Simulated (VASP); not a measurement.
# Re2F (P4/nmm) in VASP: notebook, part 2 of 2

VASP 6.6.1.

## (3) Single point, PBE, collinear spin

This run uses another cell than the first one, of 12.13 Å³/atom.

INCAR reads:

```
PREC = Accurate
ENCUT = 520
EDIFF = 1E-7
ISMEAR = 0
SIGMA = 0.1
LREAL = False
LASPH = True
NELM = 150
ALGO = Normal
ISIF = 2
LWAVE = False
LCHARG = True
ISPIN = 2
MAGMOM = 1 1 1 1 0 0
LORBIT = 11
LMAXMIX = 4
GGA = PE
LELF = True
LVHAR = True
NBANDS = 34
```

KPOINTS reads:

```
regular mesh
0
Gamma
  6 6 4
```

POSCAR reads:

```
Re2F
1.0
    3.6263029767      0.0000000000      0.0000000000
    0.0000000000      3.6263029767      0.0000000000
    0.0000000000      0.0000000000      5.5330188955
Re F
4 2
Direct
    0.0000000000      0.0000000000      0.0000000000
    0.5000000000      0.5000000000      0.0000000000
    0.0000000000      0.5000000000      0.2700000000
    0.5000000000      0.0000000000      0.7300000000
    0.0000000000      0.5000000000      0.7000000000
    0.5000000000      0.0000000000      0.3000000000
```

Potentials or basis: VASP PAW PBE potentials, release 64 (Re, F).

The run is started by

```console
$ cat potpaw_PBE.64/Re/POTCAR potpaw_PBE.64/F/POTCAR > POTCAR
$ mpirun -np 1 vasp_std > vasp.out
```

OUTCAR:

```text
PREC = Accurate
   ENCUT = 520
   EDIFF = 1E-7
   ISMEAR = 0
   LREAL = False
   LASPH = True
   NELM = 150
   ISIF = 2
   ISPIN = 2
   LORBIT = 11
   GGA = PE

 ion  position               nearest neighbor table
   1  0.000  0.000  0.000-   3 2.35   4 2.35   3 2.35   4 2.35   5 2.46   5 2.46   6 2.46   6 2.46
                             2 2.56   2 2.56   2 2.56   2 2.56
   2  0.500  0.500  0.000-   3 2.35   4 2.35   4 2.35   3 2.35   5 2.46   6 2.46   6 2.46   5 2.46
                             1 2.56   1 2.56   1 2.56   1 2.56
   3  0.000  0.500  0.270-   1 2.35   2 2.35   1 2.35   2 2.35   5 2.38   6 2.57   6 2.57   6 2.57
                             6 2.57
   4  0.500  0.000  0.730-   1 2.35   2 2.35   2 2.35   1 2.35   6 2.38   5 2.57   5 2.57   5 2.57
                             5 2.57
   5  0.000  0.500  0.700-   3 2.38   2 2.46   1 2.46   1 2.46   2 2.46   4 2.57   4 2.57   4 2.57
                             4 2.57
   6  0.500  0.000  0.300-   4 2.38   2 2.46   1 2.46   2 2.46   1 2.46   3 2.57   3 2.57   3 2.57
                             3 2.57

  LATTYP: Found a simple tetragonal cell.
 ALAT       =     3.6263029767
 C/A-ratio  =     1.5258016032

  Lattice vectors:
[... 1958 lines left out ...]
  Total       45.5757599     45.5757599     31.2058092      0.0000000      0.0000000      0.0000000
  in kB     1003.5850307   1003.5850307    687.1565734      0.0000000      0.0000000      0.0000000
  external PRESSURE =     898.1088783 kB  Pullay stress =       0.0000000 kB

 VOLUME and BASIS-vectors are now :
 -----------------------------------------------------------------------------
  energy-cutoff  :      520.00
  volume of cell :       72.76
      direct lattice vectors                 reciprocal lattice vectors
     3.626302977  0.000000000  0.000000000     0.275762948  0.000000000  0.000000000
     0.000000000  3.626302977  0.000000000     0.000000000  0.275762948  0.000000000
     0.000000000  0.000000000  5.533018895     0.000000000  0.000000000  0.180733162

 POSITION                                       TOTAL-FORCE (eV/Angst)
 -----------------------------------------------------------------------------------
      0.00000      0.00000      0.00000         0.000000      0.000000      0.000000
      1.81315      1.81315      0.00000         0.000000     -0.000000      0.000000
      0.00000      1.81315      1.49392        -0.000000      0.000000      6.036039
      1.81315      0.00000      4.03910         0.000000      0.000000     -6.036039
      0.00000      1.81315      3.87311         0.000000      0.000000     -3.949105
      1.81315      0.00000      1.65991         0.000000      0.000000      3.949105
 -----------------------------------------------------------------------------------
    total drift:                                0.000000      0.000000     -0.000000

  FREE ENERGIE OF THE ION-ELECTRON SYSTEM (eV)
  ---------------------------------------------------
  free  energy   TOTEN  =       -46.7635740026 eV

  energy  without entropy=      -46.7391397396  energy(sigma->0) =      -46.75135687

 total charge

# of ion       s       p       d       tot
------------------------------------------
    1        0.812   0.773   5.481   7.067
    2        0.812   0.773   5.481   7.067
    3        0.751   0.441   5.383   6.576
    4        0.751   0.441   5.383   6.576
    5        1.789   4.294   0.000   6.082
    6        1.789   4.294   0.000   6.082
--------------------------------------------------
tot          6.705  11.015  21.729  39.449

 magnetization (x)

# of ion       s       p       d       tot
------------------------------------------
    1       -0.000  -0.000  -0.000  -0.000
    2       -0.000  -0.000  -0.000  -0.000
    3        0.000   0.000   0.000   0.000
    4        0.000   0.000   0.000   0.000
    5       -0.000   0.000   0.000   0.000
    6       -0.000   0.000   0.000   0.000
--------------------------------------------------
tot         -0.000   0.000  -0.000  -0.000
```

stdout:

```text
POSCAR found type information on POSCAR ReF
 POSCAR found :  2 types and       6 ions
 scaLAPACK will be used
 LDA part: xc-table for (Slater+PW92), standard interpolation
 POSCAR, INCAR and KPOINTS ok, starting setup
 FFT: planning ... GRIDC
 FFT: planning ... GRID_SOFT
 FFT: planning ... GRID
 WAVECAR not read
 entering main loop
```

It took 4.3 min on 1 thread of Oxide Virtual Turin-like, shared host; peak memory 0.23 GiB.

What came out:

```
Free energy                                           : -46.7636 eV
Pressure                                              : 89.8 GPa
Largest force                                         : 6.036 eV/Å
Band gap on the k mesh                                : zero (filled and empty bands overlap)
Net moment                                            : 0.00 μB per cell
Valence electrons inside the program's atomic spheres : Re 7.07, 6.58 (each value once); F 6.08
```

Forces on the atoms (eV/Å):
```
Re   0.000  0.000  0.000
Re   0.000  0.000  0.000
Re   0.000  0.000  6.036
Re   0.000  0.000 -6.036
F    0.000  0.000 -3.949
F    0.000  0.000  3.949
```

Stress tensor (GPa, compression positive):
```
100.36   0.00   0.00
  0.00 100.36   0.00
  0.00   0.00  68.72
```

Caveat: the stress differs along the axes, from 69 to 100 GPa; spin-orbit coupling is left out, which moves the levels of the heavy elements; forces of over 1 eV/Å act on the atoms, so gaps and moduli don't describe the material at rest.
